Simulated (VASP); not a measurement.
Wanted: the native input for a VASP 6.6.1 run.

```
Task                   : single point
Functional             : PBE
Potentials or basis    : VASP PAW PBE potentials, release 64 (Er)
Cutoff                 : 690 eV
k mesh                 : 5 × 5 × 3
Occupations            : fermi-dirac, width 0.05 eV
Spin                   : collinear spin, ferromagnetic start
Starting moments       : [3.0, 3.0] μB
Dipole correction      : no
Second try             : not_converged
Further INCAR settings : ALGO = All; EDIFF = 1e-06; NBANDS = 33
```

The structure of Er lies in POSCAR:

```
Er
1.0
    3.5588000000      0.0000000000      0.0000000000
   -1.7794000000      3.0820112070      0.0000000000
    0.0000000000      0.0000000000      5.5874000000
Er
2
Direct
    0.6666666667      0.3333333333      0.7500000000
    0.3333333333      0.6666666667      0.2500000000
```

The input as run:

INCAR

```
PREC = Accurate
ENCUT = 690
EDIFF = 1E-6
ISMEAR = -1
SIGMA = 0.05
LREAL = F
LASPH = T
NELM = 300
ALGO = All
ISIF = 2
LWAVE = F
LCHARG = F
ISPIN = 2
MAGMOM = 3 3
LORBIT = 11
LMAXMIX = 6
GGA = PE
NBANDS = 33
GGA_COMPAT = F
ISEARCH = 1
KPAR = 4
```

KPOINTS

```
Automatic mesh
0
Gamma
  5 5 3
```

Potentials or basis: VASP PAW PBE potentials, release 64 (Er).

The run is started by

```bash
$ cat potpaw_PBE.64/Er/POTCAR > POTCAR
$ mpirun -np 4 vasp_std > vasp.out
```

It gave:

| Quantity | Value |
| --- | --- |
| Pressure | 3.4 GPa |
| Net moment | 4.83 μB per cell |
| Site moments | Er +2.43 μB |
| Valence electrons inside the program's atomic spheres | Er 19.65 |

Caveat: the k points lie up to 0.41 Å⁻¹ apart; the magnetic or orbital state may not be the lowest.

Wall time 4.7 min on 4 MPI ranks on Intel(R) Xeon(R) Platinum 8259CL CPU @ 2.50GHz (Skylake/Cascade Lake), with other jobs on the host, peak memory 0.29 GiB a rank.
